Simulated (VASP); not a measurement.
# HfB2 (P6/mmm) in VASP: notebook

Runs on HfB2. Level: BLYP+D3(BJ). Tasks: single point.

Program: VASP 6.6.1. These are calculated values, not measurements. Logs are shortened: lines on timing, memory, paths and dates and some standing lists are left out, and cuts for length are marked.

## 1. The cell of the first run

The structure is hexagonal, space group P6/mmm (No. 191). Conventional cell: a = 3.105 Å, b = 3.105 Å, c = 3.475 Å, α = 90.00°, β = 90.00°, γ = 120.00°. Within 3.3 Å of Hf (site symmetry 6/mmm) lie 12 B at 2.50 Å and 6 Hf at 3.10 Å. Within 2.4 Å of B (site symmetry -6m2) lie 3 B at 1.79 Å.

## 2. Single point, BLYP+D3(BJ)

Contents of INCAR:

```
  AGGAC = 1.0
  AGGAX = 1.0
  ALDAC = 0.0
  ALDAX = 1.0
  ALGO = Normal
  EDIFF = 1E-7
  ENCUT = 520
  GGA = B5
  ISIF = 2
  ISMEAR = 0
  IVDW = 12
  LASPH = True
  LCHARG = True
  LELF = True
  LREAL = False
  LVHAR = True
  LWAVE = False
  NBANDS = 15
  NELM = 60
  PREC = Accurate
  SIGMA = 0.05
  VDW_A1 = 0.4298
  VDW_A2 = 4.2359
  VDW_S6 = 1.0
  VDW_S8 = 2.6996
```

Contents of KPOINTS:

```
k-points
0
Gamma
  8 8 8
```

Contents of POSCAR:

```
HfB2
1.0
    3.1048194344      0.0000000000      0.0000000000
   -1.5524097172      2.6888525044      0.0000000000
    0.0000000000      0.0000000000      3.4752528982
Hf B
1 2
Direct
    0.0000000000      0.0000000000      0.0000000000
    0.3333333333      0.6666666667      0.5000000000
    0.6666666667      0.3333333333      0.5000000000
```

Potentials or basis: VASP PAW PBE potentials, release 64 (Hf_pv, B).

Run with:

```
$ cat potpaw_PBE.64/Hf_pv/POTCAR potpaw_PBE.64/B/POTCAR > POTCAR
$ mpirun -np 1 vasp_std > vasp.out
```

OUTCAR:

```text
EDIFF = 1E-7
   ENCUT = 520
   GGA = B5
   ISIF = 2
   ISMEAR = 0
   IVDW = 12
   LASPH = True
   LREAL = False
   NELM = 60
   PREC = Accurate
 IVDW          = 12

 ion  position               nearest neighbor table
   1  0.000  0.000  0.000-   2 2.50   3 2.50   2 2.50   3 2.50   3 2.50   3 2.50   2 2.50   2 2.50
                             3 2.50   3 2.50   2 2.50   2 2.50
   2  0.333  0.667  0.500-   3 1.79   3 1.79   3 1.79   1 2.50   1 2.50   1 2.50   1 2.50   1 2.50
                             1 2.50
   3  0.667  0.333  0.500-   2 1.79   2 1.79   2 1.79   1 2.50   1 2.50   1 2.50   1 2.50   1 2.50
                             1 2.50

  LATTYP: Found a hexagonal cell.
 ALAT       =     3.1048194344
 C/A-ratio  =     1.1193091810

  Lattice vectors:

 A1 = (   3.1048194344,   0.0000000000,   0.0000000000)
 A2 = (  -1.5524097172,   2.6888525044,   0.0000000000)
 A3 = (   0.0000000000,   0.0000000000,   3.4752528982)

Analysis of symmetry for initial positions (statically):
=====================================================================
 Subroutine PRICEL returns:
 Original cell was already a primitive cell.

 Routine SETGRP: Setting up the symmetry group for a
 hexagonal supercell.

 Subroutine GETGRP returns: Found 24 space group operations
 (whereof 24 operations were pure point group operations)
 out of a pool of 24 trial point group operations.

The static configuration has the point symmetry D_6h.

Analysis of symmetry for dynamics (positions and initial velocities):
=====================================================================
 Subroutine PRICEL returns:
 Original cell was already a primitive cell.

 Routine SETGRP: Setting up the symmetry group for a
 hexagonal supercell.

 Subroutine GETGRP returns: Found 24 space group operations
 (whereof 24 operations were pure point group operations)
 out of a pool of 24 trial point group operations.

The dynamic configuration has the point symmetry D_6h.

 Subroutine INISYM returns: Found 24 space group operations
 (whereof 24 operations are pure point group operations),
 and found     1 'primitive' translations

----------------------------------------------------------------------------------------

                                     Primitive cell

  volume of cell :      29.0128

  direct lattice vectors                    reciprocal lattice vectors
     3.104819434  0.000000000  0.000000000     0.322079922  0.185952929  0.000000000
    -1.552409717  2.688852504  0.000000000     0.000000000  0.371905859  0.000000000
     0.000000000  0.000000000  3.475252898     0.000000000  0.000000000  0.287748843

  length of vectors
     3.104819434  3.104819434  3.475252898     0.371905859  0.371905859  0.287748843

  position of ions in fractional coordinates (direct lattice)
     0.000000000  0.000000000  0.000000000
     0.333333333  0.666666667  0.500000000
     0.666666667  0.333333333  0.500000000

  ion indices of the primitive-cell ions
   primitive index   ion index
                 1           1
                 2           2
                 3           3

----------------------------------------------------------------------------------------

 KPOINTS: k-points

Automatic generation of k-mesh.
 Grid dimensions read from file:
 generate k-points for:    8    8    8

 Generating k-lattice:

  Cartesian coordinates                     Fractional coordinates (reciprocal lattice)
     0.040259990  0.023244116  0.000000000     0.125000000  0.000000000  0.000000000
     0.000000000  0.046488232  0.000000000     0.000000000  0.125000000  0.000000000
     0.000000000  0.000000000  0.035968605     0.000000000  0.000000000  0.125000000

  Length of vectors
     0.046488232  0.046488232  0.035968605

  Shift w.r.t. Gamma in fractional coordinates (k-lattice)
     0.000000000  0.000000000  0.000000000

 Subroutine IBZKPT returns following result:
 ===========================================

 Found     50 irreducible k-points:

 Following reciprocal coordinates:
            Coordinates               Weight
  0.000000  0.000000  0.000000      1.000000
  0.125000  0.000000  0.000000      6.000000
  0.250000  0.000000  0.000000      6.000000
  0.375000  0.000000  0.000000      6.000000
  0.500000  0.000000  0.000000      3.000000
  0.125000  0.125000  0.000000      6.000000
[... 16 lines left out ...]
  0.250000  0.000000  0.250000     12.000000
  0.375000  0.000000  0.250000     12.000000
 [... further k-points ...]
   k-points           NKPTS =     50   k-points in BZ     NKDIM =     50   number of bands    NBANDS=     15
   number of dos      NEDOS =    301   number of ions     NIONS =      3
   total plane-waves  NPLWV =  16128
   dimension x,y,z NGX =    24 NGY =   24 NGZ =   28
   dimension x,y,z NGXF=    48 NGYF=   48 NGZF=   56
   ions per type =               1   2
   NGX,Y,Z   is equivalent  to a cutoff of  12.85, 12.85, 13.39 a.u.
   NGXF,Y,Z  is equivalent  to a cutoff of  25.70, 25.70, 26.79 a.u.
 SYSTEM =  unknown system
   PREC   = accura    normal or accurate (medium, high low for compatibility)
   ISTART =      0    job   : 0-new  1-cont  2-samecut
   ICHARG =      2    charge: 1-file 2-atom 10-const
   ISPIN  =      1    spin polarized calculation?
   LNONCOLLINEAR =      F non collinear calculations
   LSORBIT =      F    spin-orbit coupling
   LASPH  =      T    aspherical Exc in radial PAW
   ENCUT  =  520.0 eV  38.22 Ry    6.18 a.u.   5.77  5.77  6.46*2*pi/ulx,y,z
   NELM   =     60;   NELMIN=  2; NELMDL= -5     # of ELM steps
   EDIFF  = 0.1E-06   stopping-criterion for ELM
   LREAL  =      F    real-space projection
   EDIFFG = 0.1E-05   stopping-criterion for IOM
   NSW    =      0    number of steps for IOM
   IBRION =     -1    ionic relax: 0-MD 1-quasi-New 2-CG
   NFREE  =      0    steps in history (QN), initial steepest desc. (CG)
   ISIF   =      2    stress and relaxation
   ISYM   =      2    0-nonsym 1-usesym 2-fastsym
   POTIM  = 0.5000    time-step for ionic-motion
   TEBEG  =    0.0;   TEEND  =   0.0 temperature during run
   PSTRESS=    0.0 pullay stress
   NELECT =      16.0000    total number of electrons
   NUPDOWN=      -1.0000    fix difference up-down
   EMIN   =  10.00;   EMAX   =-10.00  energy-range for DOS
   EFERMI =   0.00;   METHOD = LEGACY
   ISMEAR =     0;   SIGMA  =   0.05  broadening in eV -4-tet -1-fermi 0-gaus
   EFERMI_NEDOS =   21; number of points for ismear=-14 and -15
   IALGO  =     38    algorithm
   IMIX   =      4    mixing-type and parameters
     AMIX     =   0.40;   BMIX     =  1.00
     AMIX_MAG =   1.60;   BMIX_MAG =  1.00
  volume/ion in A,a.u.               =       9.67        65.26
  Fermi-wavevector in a.u.,A,eV,Ry     =   1.342512  2.536980 24.522311  1.802339
  Thomas-Fermi vector in A             =   2.470660
   LORBIT       =      0    0 simple, 1 ext, 2 COOP (PROOUT), +10 PAW based schemes
   GGA     = B5    functional components
   LHFCALC =     F    Hartree Fock is set to
   AEXX    =    0.0000 exact exchange contribution
   IVDW    =    12    specifies the selected vdW correction
   LEPSILON=     F    determine dielectric tensor
   LRPA    =     F    only Hartree local field effects (RPA)
 non-spin polarized calculation
 Gauss-broadening in eV      SIGMA  =   0.05
  energy-cutoff  :      520.00
  volume of cell :       29.01
 maximum number of plane-waves:       794
 NGX is ok and might be reduce to    24
   NGX = 11   NGY = 11   NGZ = 13

 number of electron      15.9999999 magnetization

 Free energy of the ion-electron system (eV)
  ---------------------------------------------------
  ext. energy  EPLUGINS =         0.00000000
  ---------------------------------------------------
  free energy    TOTEN  =       -23.31208804 eV

  energy without entropy =      -23.31124428  energy(sigma->0) =      -23.31166616

 E-fermi :   8.3274     XC(G=0): -12.0551

 val. band max:        8.2706674490   @ k =   0.1250   0.0000   0.3750
 cond. band min:       8.3299882648   @ k =   0.1250   0.1250   0.2500
 fundamental gap:      0.0593208158
 Fermi energy:         8.3273967990

 k-point     1 :       0.0000    0.0000    0.0000
  band No.  band energies     occupation
      1     -22.2690      2.00000
      2     -21.7126      2.00000
      3     -21.7126      2.00000
      4      -5.3998      2.00000
      5       5.3780      2.00000
      6       5.4401      2.00000
      7       5.4401      2.00000
      8       5.5519      2.00000
      9      12.4091      0.00000
     10      12.4091      0.00000
     11      12.8993      0.00000
     12      12.8993      0.00000
     13      13.6469      0.00000
     14      13.6469      0.00000
     15      13.7230      0.00000

 k-point     2 :       0.1250    0.0000    0.0000
  band No.  band energies     occupation
      1     -22.2474      2.00000
      2     -21.8439      2.00000
      3     -21.7417      2.00000
      4      -5.0603      2.00000
      5       4.5695      2.00000
      6       5.2591      2.00000
      7       5.4175      2.00000
      8       5.7189      2.00000
      9      11.3551      0.00000
     10      12.1433      0.00000
     11      12.1809      0.00000
     12      12.7504      0.00000
     13      14.3429      0.00000
     14      15.0558      0.00000
     15      15.4076      0.00000
[... 365 lines left out ...]
      3     -21.7986      2.00000
      4      -3.4570      2.00000
      5       2.3990      2.00000
      6       3.7878      2.00000
      7       4.8772      2.00000
      8       6.7321      2.00000
      9       9.8307      0.00000
     10      10.7986      0.00000
     11      13.7708      0.00000
     12      13.7800      0.00000
     13      14.1061      0.00000
     14      16.9035      0.00000
     15      18.1240      0.00000

 k-point    24 :       0.3750    0.0000    0.2500
  band No.  band energies     occupation
      1     -22.4165      2.00000
      2     -22.2642      2.00000
      3     -21.8654      2.00000
      4      -2.4117      2.00000
      5       0.7219      2.00000
      6       4.2408      2.00000
      7       4.4562      2.00000
      8       5.6789      2.00000
      9      10.1041      0.00000
     10      12.2694      0.00000
     11      13.6253      0.00000
     12      14.3101      0.00000
     13      15.4860      0.00000
     14      17.0062      0.00000
     15      20.3691      0.00000

 [... further k-points ...]

------------------------ aborting loop because EDIFF is reached ----------------------------------------

 Edisp (eV)   -2.56837

 E8    (eV) :    -1.9141

  FORCE on cell =-STRESS in cart. coord.  units (eV):
  Direction    XX          YY          ZZ          XY          YZ          ZX
  --------------------------------------------------------------------------------------
  -------------------------------------------------------------------------------------
  Total       0.03410     0.03410     0.12611     0.00000    -0.00000    -0.00000
  in kB       1.88308     1.88308     6.96440     0.00000    -0.00000    -0.00000
  external pressure =        3.58 kB  Pullay stress =        0.00 kB

 VOLUME and BASIS-vectors are now :
 -----------------------------------------------------------------------------
  energy-cutoff  :      520.00
  volume of cell :       29.01
      direct lattice vectors                 reciprocal lattice vectors
     3.104819434  0.000000000  0.000000000     0.322079922  0.185952929  0.000000000
    -1.552409717  2.688852504  0.000000000     0.000000000  0.371905859  0.000000000
     0.000000000  0.000000000  3.475252898     0.000000000  0.000000000  0.287748843

 POSITION                                       TOTAL-FORCE (eV/Angst)
 -----------------------------------------------------------------------------------
      0.00000      0.00000      0.00000        -0.000000      0.000000     -0.000000
     -0.00000      1.79257      1.73763        -0.000000      0.000000     -0.000000
      1.55241      0.89628      1.73763         0.000000     -0.000000      0.000000
 -----------------------------------------------------------------------------------
    total drift:                               -0.000000      0.000000     -0.000000

  FREE ENERGIE OF THE ION-ELECTRON SYSTEM (eV)
  ---------------------------------------------------
  free  energy   TOTEN  =       -25.8804600042 eV

  energy  without entropy=      -25.8796162527  energy(sigma->0) =      -25.88003813
```

It took 14 s on 1 thread of Intel Xeon 6975P-C (Granite Rapids), shared host; peak memory 0.16 GiB.

What came out:

```
Free energy                : -25.8805 eV
Pressure                   : 0.4 GPa
Band gap on the k mesh     : zero (band 8 reaches 9.08 eV, above the bottom of band 9 at 8.33 eV)
Dispersion energy per atom : -0.856 eV
```

Levels at points of the mesh, in eV from the Fermi level:
```tsv
k point	band 6	band 7	band 8	band 9	band 10	band 11
(0.00, 0.00, 0.00)	-2.89	-2.89	-2.78	4.08	4.08	4.57
(0.50, 0.00, 0.00)	-4.23	-3.43	-2.79	2.16	2.77	5.67
(0.00, 0.00, 0.50)	-1.22	-1.22	0.48	0.48	1.03	1.03
(0.50, 0.00, 0.50)	-4.98	-4.67	-2.45	4.11	4.39	6.34
```

Caveat: the PAW data sets were made with another functional, which shifts forces and pressure a little; spin-orbit coupling is left out, which moves the levels of the heavy elements; pairwise dispersion overbinds metals, which lowers pressure and volume.

## 3. Single point, BLYP+D3(BJ) (volume scaled by 0.98)

Contents of INCAR:

```
SYSTEM = HfB2
PREC = Accurate ; ENCUT = 520
EDIFF = 1E-6 ; ISMEAR = 0
SIGMA = 0.05 ; LREAL = .FALSE.
LASPH = .TRUE. ; NELM = 80
ALGO = Normal ; ISIF = 2
LWAVE = .FALSE. ; LCHARG = .TRUE.
GGA = B5 ; ALDAX = 1.0
AGGAX = 1.0 ; AGGAC = 1.0
ALDAC = 0.0 ; IVDW = 12
VDW_S6 = 1.0 ; VDW_S8 = 2.6996
VDW_A1 = 0.4298 ; VDW_A2 = 4.2359
LELF = .TRUE. ; LVHAR = .TRUE.
NBANDS = 15
```

Contents of KPOINTS:

```
Automatic mesh
0
G
  8 8 8
  0 0 0
```

Contents of POSCAR:

```
HfB2
1.0
    3.0858668774      0.0000000000      0.0000000000
   -1.5429334387      2.6724391086      0.0000000000
    0.0000000000      0.0000000000      3.4477106660
Hf B
1 2
Direct
    0.0000000000      0.0000000000      0.0000000000
    0.3333333333      0.6666666667      0.5000000000
    0.6666666667      0.3333333333      0.5000000000
```

Potentials or basis: VASP PAW PBE potentials, release 64 (Hf_pv, B).

Run with:

```
$ cat potpaw_PBE.64/Hf_pv/POTCAR potpaw_PBE.64/B/POTCAR > POTCAR
$ mpirun -np 1 vasp_std > vasp.out
```

Run time: 13 s. Hardware: 1 thread of Intel Xeon 6975P-C (Granite Rapids), shared host; peak memory 0.16 GiB.

The run converged. Its results:

```
Free energy                : -25.8690 eV
Pressure                   : 5.9 GPa
Band gap on the k mesh     : zero (band 8 reaches 9.24 eV, above the bottom of band 9 at 8.50 eV)
Dispersion energy per atom : -0.874 eV
```

Stress tensor (GPa, compression positive):
```
5.67 0.00 0.00
0.00 5.67 0.00
0.00 0.00 6.25
```

Levels at points of the mesh, in eV from the Fermi level:
```
           k point  band 5  band 6  band 7  band 8  band 9  band 10  band 11  band 12
(0.00, 0.00, 0.00)   -2.99   -2.94   -2.94   -2.75    4.19     4.19     4.70     4.70
(0.50, 0.00, 0.00)   -9.00   -4.29   -3.45   -2.86    2.21     2.83     5.83     5.97
(0.00, 0.00, 0.50)   -8.34   -1.23   -1.23    0.47    0.47     1.05     1.05     2.16
(0.50, 0.00, 0.50)   -7.50   -5.06   -4.74   -2.41    4.26     4.50     6.49     7.36
```

Caveat: the PAW data sets were made with another functional, which shifts forces and pressure a little; spin-orbit coupling is left out, which moves the levels of the heavy elements; pairwise dispersion overbinds metals, which lowers pressure and volume.
